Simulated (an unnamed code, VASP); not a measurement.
# One calculation of Pd, two programs

```
Pd
1.0
     0.00000    1.92028    1.92028
     1.92028    0.00000    1.92028
     1.92028    1.92028    0.00000
Pd
1
Direct
  0.00000 0.00000 0.00000
```

Alike in both runs: task single point; functional LDA; k mesh 14 × 14 × 14; occupations methfessel-paxton of order 1, width 0.1 eV; collinear spin.

```csv
,VASP,unnamed code
version,VASP 6.6.1,unnamed code
potentials or method,"VASP PAW LDA potentials, release 64 (Pd), cutoff 520 eV","plane waves (420 eV) with PAW, scalar-relativistic"
valence electrons in the cell,10,18
```

The unnamed code gave:

| Property | Result |
| --- | --- |
| pressure (GPa) | 0.1 |
| net moment per atom (μB) | 0.32 |
| size of the moment on the site where the two differ most (μB) | 0.32 |

Question: What did VASP give for the same quantities?

Answer: Pressure (GPa): 0.3; net moment per atom (μB): 0.28; size of the moment on the site where the two differ most (μB): 0.28.

LDA's correlation is that of Perdew and Zunger in VASP and of Perdew and Wang (1992) in the unnamed code. Site moments also hang on the region over which each program counts them. VASP's potentials hold 10 valence electrons a cell and the unnamed code's 18, so a difference there can come from the potentials and not from the codes. The unnamed code's warnings: stability check not made.

Run times:

- unnamed code: 3.4 s of wall time on 2 threads of an Arm Neoverse V1, started by `dft run input.yaml --threads 2 --pin off --max-ram 5120MiB --backend cpu --events-out ev --progress --plain --runs-dir out`.

Each time is that of a single run on a shared host, so it is rough. A run may also have computed things that aren't shown. The unnamed code was a development build.
